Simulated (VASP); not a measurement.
A run of VASP 6.6.1 is set up as follows.

The input INCAR:

```
SYSTEM = Mn
ALGO     = Normal         ! electronic algorithm
EDIFF    = 1E-7           ! SCF threshold, eV
EDIFFG   = -0.01          ! ionic threshold
ENCUT    = 600            ! plane-wave cutoff, eV
GGA      = PE             ! functional
IBRION   = 2              ! ionic algorithm
ISIF     = 3              ! what is computed and relaxed
ISMEAR   = -1             ! smearing method
LASPH    = .TRUE.         ! aspherical terms in the spheres
LCHARG   = .FALSE.        ! write CHGCAR
LREAL    = .FALSE.        ! projectors in reciprocal space
LWAVE    = .FALSE.        ! write WAVECAR
NELM     = 60             ! most SCF steps
NSW      = 80             ! ionic steps
PREC     = Accurate       ! precision mode
SIGMA    = 0.1            ! smearing width, eV
```

The input KPOINTS:

```
k-points
0
G
  9 9 13
  0 0 0
```

POSCAR

```
Mn
1.0
    4.0493320461      0.0000000000      0.0000000000
   -2.0246660230      3.5068244202      0.0000000000
    0.0000000000      0.0000000000      2.4822405442
Mn
3
Direct
    0.0000000000      0.0000000000      0.0000000000
    0.3333333333      0.6666666667      0.5000000000
    0.6666666667      0.3333333333      0.5000000000
```

Potentials or basis: VASP PAW PBE potentials, release 64 (Mn_pv).

The run is started by

```sh
$ cat potpaw_PBE.64/Mn_pv/POTCAR > POTCAR
$ mpirun -np 1 vasp_std > vasp.out
```

(1) Estimate the relaxed volume.

(2) What does it give for the band gap on the k mesh?

(3) Estimate the space group after relaxing (to 0.1 Å).

Results:

(1) 10.79 Å³/atom.

(2) zero (an odd number of electrons rules out a gap without spin polarisation).

(3) P6/mmm (No. 191).

Caveat: the highest band is partly filled, so the run has too few bands; the run has no spin polarisation.

Timing: the PBE cell relaxation behind this (3 atoms in its input) needed 7.6 min of wall time on one MPI rank of Intel Xeon Platinum 8259CL (Skylake/Cascade Lake). The host was shared, so the time is rough.
